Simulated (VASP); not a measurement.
# C (I4_1/amd) in VASP: notebook

Runs on C. Level: LDA. Tasks: single point.

All numbers are computed with VASP 6.6.1; they aren't measurements. Logs are shortened: lines on timing, memory, paths and dates and some standing lists are left out, and cuts for length are marked.

**1. The cell of the first run**

Symmetry: I4_1/amd, No. 141, tetragonal system. Conventional cell: a = 2.522 Å, b = 2.522 Å, c = 3.593 Å, α = 90.00°, β = 90.00°, γ = 90.00°. C (site symmetry -4m2) has 4 C at 1.55 Å within 2.1 Å.

**2. Single point, LDA (strained cell)**

File INCAR:

```
ALGO = Normal ; EDIFF = 1E-6
ENCUT = 600 ; GGA_COMPAT = F
ISIF = 2 ; ISMEAR = 0
LASPH = T ; LCHARG = F
LREAL = F ; LWAVE = F
NBANDS = 11 ; NELM = 120
PREC = Accurate ; SIGMA = 0.02
```

File KPOINTS:

```
k-points
0
Gamma
  10 10 10
```

File POSCAR:

```
C
1.0
    0.0000000000      1.7834049187      1.7967467013
    1.7834049187      0.0000000000      1.7967467013
    1.7834049187      1.7834049187      0.0000000000
C
2
Direct
    0.0000000000      0.0000000000      0.0000000000
    0.2500000000      0.2500000000      0.2500000000
```

Potentials or basis: VASP PAW LDA potentials, release 64 (C).

Started as:

```sh
> cat potpaw_LDA.64/C/POTCAR > POTCAR
> mpirun -np 1 vasp_std > vasp.out
```

OUTCAR:

```text
EDIFF = 1E-6
   ENCUT = 600
   ISIF = 2
   ISMEAR = 0
   LASPH = T
   LREAL = F
   NELM = 120
   PREC = Accurate

 ion  position               nearest neighbor table
   1  0.000  0.000  0.000-   2 1.55   2 1.55   2 1.55   2 1.55
   2  0.250  0.250  0.250-   1 1.55   1 1.55   1 1.55   1 1.55

  LATTYP: Found a body centered tetragonal cell.
 ALAT       =     2.5221154232
 C/A-ratio  =     1.4247933974

  Lattice vectors:

 A1 = (  -1.7834049187,   0.0000000000,   1.7967467013)
 A2 = (   1.7834049187,   0.0000000000,   1.7967467013)
 A3 = (   0.0000000000,   1.7834049187,  -1.7967467013)

Analysis of symmetry for initial positions (statically):
=====================================================================
 Subroutine PRICEL returns:
 Original cell was already a primitive cell.

 Routine SETGRP: Setting up the symmetry group for a
 body centered tetragonal supercell.

 Subroutine GETGRP returns: Found 16 space group operations
 (whereof  8 operations were pure point group operations)
 out of a pool of 16 trial point group operations.

The static configuration has the point symmetry D_2d.
 The point group associated with its full space group is D_4h.

Analysis of symmetry for dynamics (positions and initial velocities):
=====================================================================
 Subroutine PRICEL returns:
 Original cell was already a primitive cell.

 Routine SETGRP: Setting up the symmetry group for a
 body centered tetragonal supercell.

 Subroutine GETGRP returns: Found 16 space group operations
 (whereof  8 operations were pure point group operations)
 out of a pool of 16 trial point group operations.

The dynamic configuration has the point symmetry D_2d.
 The point group associated with its full space group is D_4h.

 Subroutine INISYM returns: Found 16 space group operations
 (whereof  8 operations are pure point group operations),
 and found     1 'primitive' translations

----------------------------------------------------------------------------------------

                                     Primitive cell

  volume of cell :      11.4292

  direct lattice vectors                    reciprocal lattice vectors
     0.000000000  1.783404919  1.796746701    -0.280362578  0.280362578  0.278280739
     1.783404919  0.000000000  1.796746701     0.280362578 -0.280362578  0.278280739
     1.783404919  1.783404919  0.000000000     0.280362578  0.280362578 -0.278280739

  length of vectors
     2.531567067  2.531567067  2.522115423     0.484403261  0.484403261  0.484403261

  position of ions in fractional coordinates (direct lattice)
     0.000000000  0.000000000  0.000000000
     0.250000000  0.250000000  0.250000000

  ion indices of the primitive-cell ions
   primitive index   ion index
                 1           1
                 2           2

----------------------------------------------------------------------------------------

 KPOINTS: k-points

Automatic generation of k-mesh.
 Grid dimensions read from file:
 generate k-points for:   10   10   10

 Generating k-lattice:

  Cartesian coordinates                     Fractional coordinates (reciprocal lattice)
    -0.028036258  0.028036258  0.027828074     0.100000000  0.000000000  0.000000000
     0.028036258 -0.028036258  0.027828074     0.000000000  0.100000000  0.000000000
     0.028036258  0.028036258 -0.027828074     0.000000000  0.000000000  0.100000000

  Length of vectors
     0.048440326  0.048440326  0.048440326

  Shift w.r.t. Gamma in fractional coordinates (k-lattice)
     0.000000000  0.000000000  0.000000000

 Subroutine IBZKPT returns following result:
 ===========================================

 Found    102 irreducible k-points:

 Following reciprocal coordinates:
            Coordinates               Weight
  0.000000  0.000000  0.000000      1.000000
  0.100000 -0.000000  0.000000      8.000000
  0.200000 -0.000000  0.000000      8.000000
  0.300000  0.000000  0.000000      8.000000
  0.400000  0.000000  0.000000      8.000000
  0.500000 -0.000000  0.000000      4.000000
[... 16 lines left out ...]
  0.300000  0.300000  0.000000      2.000000
  0.400000  0.300000  0.000000      8.000000
 [... further k-points ...]
   k-points           NKPTS =    102   k-points in BZ     NKDIM =    102   number of bands    NBANDS=     11
   number of dos      NEDOS =    301   number of ions     NIONS =      2
   total plane-waves  NPLWV =   8000
   dimension x,y,z NGX =    20 NGY =   20 NGZ =   20
   dimension x,y,z NGXF=    40 NGYF=   40 NGZF=   40
   ions per type =               2
   NGX,Y,Z   is equivalent  to a cutoff of  13.13, 13.13, 13.18 a.u.
   NGXF,Y,Z  is equivalent  to a cutoff of  26.27, 26.27, 26.37 a.u.
 SYSTEM =  unknown system
   PREC   = accura    normal or accurate (medium, high low for compatibility)
   ISTART =      0    job   : 0-new  1-cont  2-samecut
   ICHARG =      2    charge: 1-file 2-atom 10-const
   ISPIN  =      1    spin polarized calculation?
   LNONCOLLINEAR =      F non collinear calculations
   LSORBIT =      F    spin-orbit coupling
   LASPH  =      T    aspherical Exc in radial PAW
   ENCUT  =  600.0 eV  44.10 Ry    6.64 a.u.   5.06  5.06  5.04*2*pi/ulx,y,z
   NELM   =    120;   NELMIN=  2; NELMDL= -5     # of ELM steps
   EDIFF  = 0.1E-05   stopping-criterion for ELM
   LREAL  =      F    real-space projection
   EDIFFG = 0.1E-04   stopping-criterion for IOM
   NSW    =      0    number of steps for IOM
   IBRION =     -1    ionic relax: 0-MD 1-quasi-New 2-CG
   NFREE  =      0    steps in history (QN), initial steepest desc. (CG)
   ISIF   =      2    stress and relaxation
   ISYM   =      2    0-nonsym 1-usesym 2-fastsym
   POTIM  = 0.5000    time-step for ionic-motion
   TEBEG  =    0.0;   TEEND  =   0.0 temperature during run
   PSTRESS=    0.0 pullay stress
   NELECT =       8.0000    total number of electrons
   NUPDOWN=      -1.0000    fix difference up-down
   EMIN   =  10.00;   EMAX   =-10.00  energy-range for DOS
   EFERMI =   0.00;   METHOD = LEGACY
   ISMEAR =     0;   SIGMA  =   0.02  broadening in eV -4-tet -1-fermi 0-gaus
   EFERMI_NEDOS =   21; number of points for ismear=-14 and -15
   IALGO  =     38    algorithm
   IMIX   =      4    mixing-type and parameters
     AMIX     =   0.40;   BMIX     =  1.00
     AMIX_MAG =   1.60;   BMIX_MAG =  1.00
  volume/ion in A,a.u.               =       5.71        38.56
  Fermi-wavevector in a.u.,A,eV,Ry     =   1.453559  2.746828 28.746836  2.112833
  Thomas-Fermi vector in A             =   2.570811
   LORBIT       =      0    0 simple, 1 ext, 2 COOP (PROOUT), +10 PAW based schemes
   GGA     = CA    functional components
   LHFCALC =     F    Hartree Fock is set to
   AEXX    =    0.0000 exact exchange contribution
   IVDW    =     0    specifies the selected vdW correction
   LEPSILON=     F    determine dielectric tensor
   LRPA    =     F    only Hartree local field effects (RPA)
 non-spin polarized calculation
 Gauss-broadening in eV      SIGMA  =   0.02
  energy-cutoff  :      600.00
  volume of cell :       11.43
 maximum number of plane-waves:       392
   NGX = 11   NGY = 11   NGZ =  9

 number of electron       7.9999999 magnetization

 Free energy of the ion-electron system (eV)
  ---------------------------------------------------
  ext. energy  EPLUGINS =         0.00000000
  ---------------------------------------------------
  free energy    TOTEN  =       -20.23323170 eV

  energy without entropy =      -20.23323170  energy(sigma->0) =      -20.23323170

 E-fermi :   9.8511     XC(G=0): -13.4633

 val. band max:        9.6498589541   @ k =   0.0000   0.0000   0.0000
 cond. band min:      13.6699403687   @ k =   0.4000   0.0000   0.4000
 fundamental gap:      4.0200814147
 Fermi energy:         9.8511348884

 k-point     1 :       0.0000    0.0000    0.0000
  band No.  band energies     occupation
      1     -11.6057      2.00000
      2       9.5371      2.00000
      3       9.6499      2.00000
      4       9.6499      2.00000
      5      15.1045      0.00000
      6      15.1045      0.00000
      7      15.1948      0.00000
      8      22.9961      0.00000
      9      28.5194      0.00000
     10      35.9556      0.00000
     11      36.3564      0.00000

 k-point     2 :       0.1000   -0.0000    0.0000
  band No.  band energies     occupation
      1     -11.3306      2.00000
      2       7.9640      2.00000
      3       9.1321      2.00000
      4       9.2109      2.00000
      5      15.6859      0.00000
      6      15.7300      0.00000
      7      16.0818      0.00000
      8      23.1933      0.00000
      9      28.9484      0.00000
     10      33.3501      0.00000
     11      33.6321      0.00000

 k-point     3 :       0.2000   -0.0000    0.0000
  band No.  band energies     occupation
      1     -10.5099      2.00000
      2       4.8045      2.00000
      3       8.2564      2.00000
      4       8.3519      2.00000
      5      16.8117      0.00000
      6      16.8268      0.00000
      7      17.3201      0.00000
      8      23.7377      0.00000
      9      29.6907      0.00000
     10      31.8808      0.00000
     11      32.0639      0.00000
[... 267 lines left out ...]
 k-point    23 :       0.3000    0.3000    0.0000
  band No.  band energies     occupation
      1      -8.3856      2.00000
      2       3.5825      2.00000
      3       4.8300      2.00000
      4       4.8300      2.00000
      5      13.9084      0.00000
      6      18.2311      0.00000
      7      22.4890      0.00000
      8      22.4890      0.00000
      9      30.0894      0.00000
     10      31.8801      0.00000
     11      40.5062      0.00000

 k-point    24 :       0.4000    0.3000    0.0000
  band No.  band energies     occupation
      1      -7.0833      2.00000
      2       1.6698      2.00000
      3       3.6975      2.00000
      4       4.3683      2.00000
      5      14.4619      0.00000
      6      17.5997      0.00000
      7      23.4614      0.00000
      8      23.5206      0.00000
      9      30.9414      0.00000
     10      31.9281      0.00000
     11      40.2460      0.00000

 [... further k-points ...]

------------------------ aborting loop because EDIFF is reached ----------------------------------------

  FORCE on cell =-STRESS in cart. coord.  units (eV):
  Direction    XX          YY          ZZ          XY          YZ          ZX
  --------------------------------------------------------------------------------------
  -------------------------------------------------------------------------------------
  Total       -0.9415496     -0.9415496     -1.4334701      0.0000000     -0.0000000     -0.0000000
  in kB     -131.9887818   -131.9887818   -200.9474297      0.0000000     -0.0000000     -0.0000000
  external PRESSURE =    -154.9749978 kB  Pullay stress =       0.0000000 kB

 VOLUME and BASIS-vectors are now :
 -----------------------------------------------------------------------------
  energy-cutoff  :      600.00
  volume of cell :       11.43
      direct lattice vectors                 reciprocal lattice vectors
     0.000000000  1.783404919  1.796746701    -0.280362578  0.280362578  0.278280739
     1.783404919  0.000000000  1.796746701     0.280362578 -0.280362578  0.278280739
     1.783404919  1.783404919  0.000000000     0.280362578  0.280362578 -0.278280739

 POSITION                                       TOTAL-FORCE (eV/Angst)
 -----------------------------------------------------------------------------------
      0.00000      0.00000      0.00000         0.000000      0.000000     -0.000000
      0.89170      0.89170      0.89837        -0.000000     -0.000000      0.000000
 -----------------------------------------------------------------------------------
    total drift:                                0.000000      0.000000      0.000000

  FREE ENERGIE OF THE ION-ELECTRON SYSTEM (eV)
  ---------------------------------------------------
  free  energy   TOTEN  =       -20.2332316952 eV

  energy  without entropy=      -20.2332316952  energy(sigma->0) =      -20.23323170
```

Run time: 8.8 s. Hardware: 1 thread of Intel Xeon 8481C, shared host; peak memory 0.12 GiB.

Results:

| Item | Value |
| --- | --- |
| Free energy | -20.2332 eV |
| Pressure | -15.5 GPa |
| Band gap on the k mesh | 4.02 eV (least direct gap 5.45 eV) |

Stress tensor (GPa, compression positive):
```
-13.20   0.00   0.00
  0.00 -13.20   0.00
  0.00   0.00 -20.09
```

Caveat: the cell differs from its parent crystal (strained cell); the stress differs along the axes, from -20 to -13 GPa. A k mesh can miss the band edges.

(Continued in part 2 of 2.)
